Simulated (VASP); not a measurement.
# CsH (F-43m) in VASP: notebook

The runs below take CsH through single point, with PBE.

Program: VASP 6.6.1. These are calculated values, not measurements. Logs are shortened: lines on timing, memory, paths and dates and some standing lists are left out, and cuts for length are marked.

**1. The cell of the first run**

Symmetry: F-43m, No. 216, cubic system. The conventional cell has a = 6.848 Å, b = 6.848 Å, c = 6.848 Å, α = 90.00°, β = 90.00°, γ = 90.00°. Within 3.9 Å of Cs (site symmetry -43m) lie 4 H at 2.97 Å. H (site symmetry -43m) has 4 Cs at 2.97 Å within 3.9 Å.

**2. Single point, PBE (volume changed by -6%)**

Input file INCAR:

```
SYSTEM = CsH
  PREC = Accurate
  ENCUT = 500
  EDIFF = 1E-6
  ISMEAR = 0
  SIGMA = 0.01
  LREAL = .False.
  LASPH = .True.
  NELM = 120
  ALGO = Normal
  ISIF = 2
  LWAVE = .False.
  LCHARG = .False.
  GGA = PE
  NBANDS = 12
  GGA_COMPAT = .False.
```

Input file KPOINTS:

```
Automatic mesh
0
Gamma
  6 6 6
  0 0 0
```

Input file POSCAR:

```
CsH
1.0
    0.0000000000      3.4238245475      3.4238245475
    3.4238245475      0.0000000000      3.4238245475
    3.4238245475      3.4238245475      0.0000000000
Cs H
1 1
Direct
    0.0000000000      0.0000000000      0.0000000000
    0.2500000000      0.2500000000      0.2500000000
```

Potentials or basis: VASP PAW PBE potentials, release 64 (Cs_sv, H).

Command:

```
> cat potpaw_PBE.64/Cs_sv/POTCAR potpaw_PBE.64/H/POTCAR > POTCAR
> mpirun -np 1 vasp_std > vasp.out
```

OUTCAR:

```text
SYSTEM = CsH
   PREC = Accurate
   ENCUT = 500
   EDIFF = 1E-6
   ISMEAR = 0
   LREAL = .False.
   LASPH = .True.
   NELM = 120
   ISIF = 2
   GGA = PE

 ion  position               nearest neighbor table
   1  0.000  0.000  0.000-
   2  0.250  0.250  0.250-

  LATTYP: Found a face centered cubic cell.
 ALAT       =     6.8476490950

  Lattice vectors:

 A1 = (   0.0000000000,   3.4238245475,   3.4238245475)
 A2 = (   3.4238245475,   0.0000000000,   3.4238245475)
 A3 = (   3.4238245475,   3.4238245475,   0.0000000000)

Analysis of symmetry for initial positions (statically):
=====================================================================
 Subroutine PRICEL returns:
 Original cell was already a primitive cell.

 Routine SETGRP: Setting up the symmetry group for a
 face centered cubic supercell.

 Subroutine GETGRP returns: Found 24 space group operations
 (whereof 24 operations were pure point group operations)
 out of a pool of 48 trial point group operations.

The static configuration has the point symmetry T_d .

Analysis of symmetry for dynamics (positions and initial velocities):
=====================================================================
 Subroutine PRICEL returns:
 Original cell was already a primitive cell.

 Routine SETGRP: Setting up the symmetry group for a
 face centered cubic supercell.

 Subroutine GETGRP returns: Found 24 space group operations
 (whereof 24 operations were pure point group operations)
 out of a pool of 48 trial point group operations.

The dynamic configuration has the point symmetry T_d .

 Subroutine INISYM returns: Found 24 space group operations
 (whereof 24 operations are pure point group operations),
 and found     1 'primitive' translations

----------------------------------------------------------------------------------------

                                     Primitive cell

  volume of cell :      80.2721

  direct lattice vectors                    reciprocal lattice vectors
     0.000000000  3.423824548  3.423824548    -0.146035521  0.146035521  0.146035521
     3.423824548  0.000000000  3.423824548     0.146035521 -0.146035521  0.146035521
     3.423824548  3.423824548  0.000000000     0.146035521  0.146035521 -0.146035521

  length of vectors
     4.842019110  4.842019110  4.842019110     0.252940941  0.252940941  0.252940941

  position of ions in fractional coordinates (direct lattice)
     0.000000000  0.000000000  0.000000000
     0.250000000  0.250000000  0.250000000

  ion indices of the primitive-cell ions
   primitive index   ion index
                 1           1
                 2           2

----------------------------------------------------------------------------------------

 KPOINTS: Automatic mesh

Automatic generation of k-mesh.
 Grid dimensions read from file:
 generate k-points for:    6    6    6

 Generating k-lattice:

  Cartesian coordinates                     Fractional coordinates (reciprocal lattice)
    -0.024339253  0.024339253  0.024339253     0.166666667  0.000000000  0.000000000
     0.024339253 -0.024339253  0.024339253     0.000000000  0.166666667  0.000000000
     0.024339253  0.024339253 -0.024339253     0.000000000  0.000000000  0.166666667

  Length of vectors
     0.042156824  0.042156824  0.042156824

  Shift w.r.t. Gamma in fractional coordinates (k-lattice)
     0.000000000  0.000000000  0.000000000

 Subroutine IBZKPT returns following result:
 ===========================================

 Found     16 irreducible k-points:

 Following reciprocal coordinates:
            Coordinates               Weight
  0.000000  0.000000  0.000000      1.000000
  0.166667  0.000000  0.000000      8.000000
  0.333333  0.000000  0.000000      8.000000
  0.500000  0.000000  0.000000      4.000000
  0.166667  0.166667  0.000000      6.000000
  0.333333  0.166667  0.000000     24.000000
[... 8 lines left out ...]
 -0.333333  0.333333  0.166667     24.000000
 -0.333333  0.500000  0.166667     12.000000
   k-points           NKPTS =     16   k-points in BZ     NKDIM =     16   number of bands    NBANDS=     12
   number of dos      NEDOS =    301   number of ions     NIONS =      2
   total plane-waves  NPLWV =  46656
   dimension x,y,z NGX =    36 NGY =   36 NGZ =   36
   dimension x,y,z NGXF=    72 NGYF=   72 NGZF=   72
   ions per type =               1   1
   NGX,Y,Z   is equivalent  to a cutoff of  12.36, 12.36, 12.36 a.u.
   NGXF,Y,Z  is equivalent  to a cutoff of  24.72, 24.72, 24.72 a.u.
 SYSTEM =  CsH
   PREC   = accura    normal or accurate (medium, high low for compatibility)
   ISTART =      0    job   : 0-new  1-cont  2-samecut
   ICHARG =      2    charge: 1-file 2-atom 10-const
   ISPIN  =      1    spin polarized calculation?
   LNONCOLLINEAR =      F non collinear calculations
   LSORBIT =      F    spin-orbit coupling
   LASPH  =      T    aspherical Exc in radial PAW
   ENCUT  =  500.0 eV  36.75 Ry    6.06 a.u.   8.83  8.83  8.83*2*pi/ulx,y,z
   NELM   =    120;   NELMIN=  2; NELMDL= -5     # of ELM steps
   EDIFF  = 0.1E-05   stopping-criterion for ELM
   LREAL  =      F    real-space projection
   EDIFFG = 0.1E-04   stopping-criterion for IOM
   NSW    =      0    number of steps for IOM
   IBRION =     -1    ionic relax: 0-MD 1-quasi-New 2-CG
   NFREE  =      0    steps in history (QN), initial steepest desc. (CG)
   ISIF   =      2    stress and relaxation
   ISYM   =      2    0-nonsym 1-usesym 2-fastsym
   POTIM  = 0.5000    time-step for ionic-motion
   TEBEG  =    0.0;   TEEND  =   0.0 temperature during run
   PSTRESS=    0.0 pullay stress
   NELECT =      10.0000    total number of electrons
   NUPDOWN=      -1.0000    fix difference up-down
   EMIN   =  10.00;   EMAX   =-10.00  energy-range for DOS
   EFERMI =   0.00;   METHOD = LEGACY
   ISMEAR =     0;   SIGMA  =   0.01  broadening in eV -4-tet -1-fermi 0-gaus
   EFERMI_NEDOS =   21; number of points for ismear=-14 and -15
   IALGO  =     38    algorithm
   IMIX   =      4    mixing-type and parameters
     AMIX     =   0.40;   BMIX     =  1.00
     AMIX_MAG =   1.60;   BMIX_MAG =  1.00
  volume/ion in A,a.u.               =      40.14       270.85
  Fermi-wavevector in a.u.,A,eV,Ry     =   0.817623  1.545084  9.095605  0.668508
  Thomas-Fermi vector in A             =   1.928104
   LORBIT       =      0    0 simple, 1 ext, 2 COOP (PROOUT), +10 PAW based schemes
   GGA     = PE    functional components
   LHFCALC =     F    Hartree Fock is set to
   AEXX    =    0.0000 exact exchange contribution
   IVDW    =     0    specifies the selected vdW correction
   LEPSILON=     F    determine dielectric tensor
   LRPA    =     F    only Hartree local field effects (RPA)
 non-spin polarized calculation
 Gauss-broadening in eV      SIGMA  =   0.01
  energy-cutoff  :      500.00
  volume of cell :       80.27
 maximum number of plane-waves:      2085
   NGX = 17   NGY = 17   NGZ = 17

 number of electron      10.0000002 magnetization

 Free energy of the ion-electron system (eV)
  ---------------------------------------------------
  ext. energy  EPLUGINS =         0.00000000
  ---------------------------------------------------
  free energy    TOTEN  =        -4.43532935 eV

  energy without entropy =       -4.43532935  energy(sigma->0) =       -4.43532935

 E-fermi :  -0.7762     XC(G=0):  -6.2517

 val. band max:       -0.8250503101   @ k =  -0.3333   0.5000   0.1667
 cond. band min:       2.0133718441   @ k =   0.5000   0.5000   0.0000
 fundamental gap:      2.8384221543
 Fermi energy:        -0.7762161977

 k-point     1 :       0.0000    0.0000    0.0000
  band No.  band energies     occupation
      1     -21.8757      2.00000
      2      -8.5218      2.00000
      3      -8.5218      2.00000
      4      -8.5218      2.00000
      5      -1.9392      2.00000
      6       3.4983      0.00000
      7       4.3144      0.00000
      8       4.3144      0.00000
      9       4.3144      0.00000
     10       5.9631      0.00000
     11       5.9631      0.00000
     12       9.4214      0.00000

 k-point     2 :       0.1667    0.0000    0.0000
  band No.  band energies     occupation
      1     -21.8672      2.00000
      2      -8.6520      2.00000
      3      -8.5363      2.00000
      4      -8.5363      2.00000
      5      -1.6833      2.00000
      6       2.7846      0.00000
      7       4.4741      0.00000
      8       4.4741      0.00000
      9       5.4016      0.00000
     10       5.7332      0.00000
     11       5.7332      0.00000
     12       8.5692      0.00000

 k-point     3 :       0.3333    0.0000    0.0000
  band No.  band energies     occupation
      1     -21.8503      2.00000
      2      -8.8913      2.00000
      3      -8.5648      2.00000
      4      -8.5648      2.00000
      5      -1.2716      2.00000
      6       2.6441      0.00000
      7       4.3953      0.00000
      8       4.3953      0.00000
      9       5.8753      0.00000
     10       6.2194      0.00000
     11       6.2194      0.00000
     12       8.6115      0.00000
[... 166 lines left out ...]
 k-point    15 :      -0.3333    0.3333    0.1667
  band No.  band energies     occupation
      1     -21.8334      2.00000
      2      -8.9024      2.00000
      3      -8.7681      2.00000
      4      -8.6425      2.00000
      5      -0.8733      2.00000
      6       2.9008      0.00000
      7       3.2773      0.00000
      8       4.8215      0.00000
      9       6.1875      0.00000
     10       7.2689      0.00000
     11       7.4747      0.00000
     12       8.2414      0.00000

 k-point    16 :      -0.3333    0.5000    0.1667
  band No.  band energies     occupation
      1     -21.8306      2.00000
      2      -8.9204      2.00000
      3      -8.7533      2.00000
      4      -8.6822      2.00000
      5      -0.8251      2.00000
      6       2.4754      0.00000
      7       3.5395      0.00000
      8       4.9585      0.00000
      9       7.2197      0.00000
     10       7.3782      0.00000
     11       7.4577      0.00000
     12       7.6132      0.00000

------------------------ aborting loop because EDIFF is reached ----------------------------------------

  FORCE on cell =-STRESS in cart. coord.  units (eV):
  Direction    XX          YY          ZZ          XY          YZ          ZX
  --------------------------------------------------------------------------------------
  -------------------------------------------------------------------------------------
  Total        0.2371063      0.2371063      0.2371063     -0.0000000     -0.0000000      0.0000000
  in kB        4.7324844      4.7324844      4.7324844     -0.0000000     -0.0000000      0.0000000
  external PRESSURE =       4.7324844 kB  Pullay stress =       0.0000000 kB

 VOLUME and BASIS-vectors are now :
 -----------------------------------------------------------------------------
  energy-cutoff  :      500.00
  volume of cell :       80.27
      direct lattice vectors                 reciprocal lattice vectors
     0.000000000  3.423824548  3.423824548    -0.146035521  0.146035521  0.146035521
     3.423824548  0.000000000  3.423824548     0.146035521 -0.146035521  0.146035521
     3.423824548  3.423824548  0.000000000     0.146035521  0.146035521 -0.146035521

 POSITION                                       TOTAL-FORCE (eV/Angst)
 -----------------------------------------------------------------------------------
      0.00000      0.00000      0.00000        -0.000000     -0.000000     -0.000000
      1.71191      1.71191      1.71191         0.000000      0.000000      0.000000
 -----------------------------------------------------------------------------------
    total drift:                                0.000000      0.000000      0.000000

  FREE ENERGIE OF THE ION-ELECTRON SYSTEM (eV)
  ---------------------------------------------------
  free  energy   TOTEN  =        -4.4353293472 eV

  energy  without entropy=       -4.4353293472  energy(sigma->0) =       -4.43532935
```

Run time: 40 s. Hardware: 1 thread of Intel Xeon 8259CL, shared host; peak memory 0.2 GiB.

Results:

| Item | Value |
| --- | --- |
| Free energy | -4.4353 eV |
| Pressure | 0.5 GPa |
| Band gap on the k mesh | 2.84 eV, indirect (least direct gap 2.88 eV) |

Caveat: the cell differs from its parent crystal (volume changed by -6%); spin-orbit coupling is left out, which moves the levels of the heavy elements.

**3. Single point, PBE (volume changed by -3%)**

Input file INCAR:

```
SYSTEM = CsH
ALGO = Normal
EDIFF = 1E-6
ENCUT = 500
GGA = PE
GGA_COMPAT = .False.
ISIF = 2
ISMEAR = 0
LASPH = .True.
LCHARG = .False.
LREAL = .False.
LWAVE = .False.
NBANDS = 12
NELM = 120
PREC = Accurate
SIGMA = 0.01
```

Input file KPOINTS:

```
k-points
0
Gamma
  6 6 6
  0 0 0
```

Input file POSCAR:

```
CsH
1.0
    0.0000000000      3.4598674546      3.4598674546
    3.4598674546      0.0000000000      3.4598674546
    3.4598674546      3.4598674546      0.0000000000
Cs H
1 1
Direct
    0.0000000000      0.0000000000      0.0000000000
    0.2500000000      0.2500000000      0.2500000000
```

Potentials or basis: VASP PAW PBE potentials, release 64 (Cs_sv, H).

Command:

```
> cat potpaw_PBE.64/Cs_sv/POTCAR potpaw_PBE.64/H/POTCAR > POTCAR
> mpirun -np 1 vasp_std > vasp.out
```

Run time: 33 s. Hardware: 1 thread of Intel Xeon 8259CL, shared host; peak memory 0.21 GiB.

Results (log left out):

```
Free energy            : -4.4415 eV
Pressure               : 0.2 GPa
Band gap on the k mesh : 2.86 eV, indirect (least direct gap 2.90 eV)
```

Levels at points of the mesh, in eV from the valence-band top:
| k point | band 1 | band 2 | band 3 | band 4 | band 5 | band 6 | band 7 | band 8 | band 9 | band 10 |
| --- | --- | --- | --- | --- | --- | --- | --- | --- | --- | --- |
| (0.00, 0.00, 0.00) | -21.08 | -7.74 | -7.74 | -7.74 | -1.08 | 4.27 | 5.11 | 5.11 | 5.11 | 6.71 |
| (0.50, 0.00, 0.00) | -21.05 | -8.18 | -7.80 | -7.80 | -0.29 | 3.70 | 5.05 | 5.05 | 6.47 | 7.78 |
| (0.50, 0.50, 0.00) | -21.04 | -8.17 | -7.88 | -7.88 | -0.04 | 2.86 | 4.40 | 7.73 | 7.73 | 7.84 |

Caveat: the cell differs from its parent crystal (volume changed by -3%); spin-orbit coupling is left out, which moves the levels of the heavy elements.

**4. Single point, PBE**

This run uses another cell than the first one, of 42.70 Å³/atom, 1.064 times its volume.

Input file INCAR:

```
SYSTEM = CsH
ALGO = Normal ; EDIFF = 1E-6
ENCUT = 500 ; GGA = PE
GGA_COMPAT = .False. ; ISIF = 2
ISMEAR = 0 ; LASPH = .True.
LCHARG = .True. ; LELF = .True.
LREAL = .False. ; LVHAR = .True.
LWAVE = .False. ; NBANDS = 12
NELM = 120 ; PREC = Accurate
SIGMA = 0.01
```

KPOINTS is that of step 3.

Input file POSCAR:

```
CsH
1.0
    0.0000000000      3.4951746631      3.4951746631
    3.4951746631      0.0000000000      3.4951746631
    3.4951746631      3.4951746631      0.0000000000
Cs H
1 1
Direct
    0.0000000000      0.0000000000      0.0000000000
    0.2500000000      0.2500000000      0.2500000000
```

Command:

```
> cat potpaw_PBE.64/Cs_sv/POTCAR potpaw_PBE.64/H/POTCAR > POTCAR
> mpirun -np 1 vasp_std > vasp.out
```

Wall time 36 s (1 thread of Intel Xeon 8259CL, shared host); peak memory 0.21 GiB.

Results (log left out):

```yaml
Free_energy: -4.4439 eV
Pressure: 0.0 GPa
Band_gap_on_the_k_mesh: 2.88 eV, indirect (least direct gap 2.91 eV)
```

Levels at points of the mesh, in eV from the valence-band top:
| k point | band 3 | band 4 | band 5 | band 6 | band 7 | band 8 |
| --- | --- | --- | --- | --- | --- | --- |
| (0.00, 0.00, 0.00) | -7.79 | -7.79 | -1.05 | 4.22 | 5.09 | 5.09 |
| (0.50, 0.00, 0.00) | -7.84 | -7.84 | -0.28 | 3.65 | 5.02 | 5.02 |
| (0.50, 0.50, 0.00) | -7.92 | -7.92 | -0.03 | 2.88 | 4.35 | 7.61 |

Caveat: spin-orbit coupling is left out, which moves the levels of the heavy elements. A hybrid or GW would open this gap; PBE tends to underestimate it.

**5. The runs side by side**

```tsv
cell	gap on the mesh (eV)	pressure (GPa)
a = 4.842 Å, angles 60.0°, 2 atoms	2.84	0.5
a = 4.893 Å, angles 60.0°, 2 atoms	2.86	0.2
a = 4.943 Å, angles 60.0°, 2 atoms	2.88	0.0
```

Alike in all rows: task single point; level PBE; potentials or basis VASP PAW PBE potentials, release 64 (Cs_sv, H); no spin polarisation; k mesh 6 × 6 × 6; cutoff (eV) 500; smearing gaussian 0.01 eV.

Caveats: spin-orbit coupling is left out, which moves the levels of the heavy elements.

Absolute energies hang on the potentials; compare differences alone.
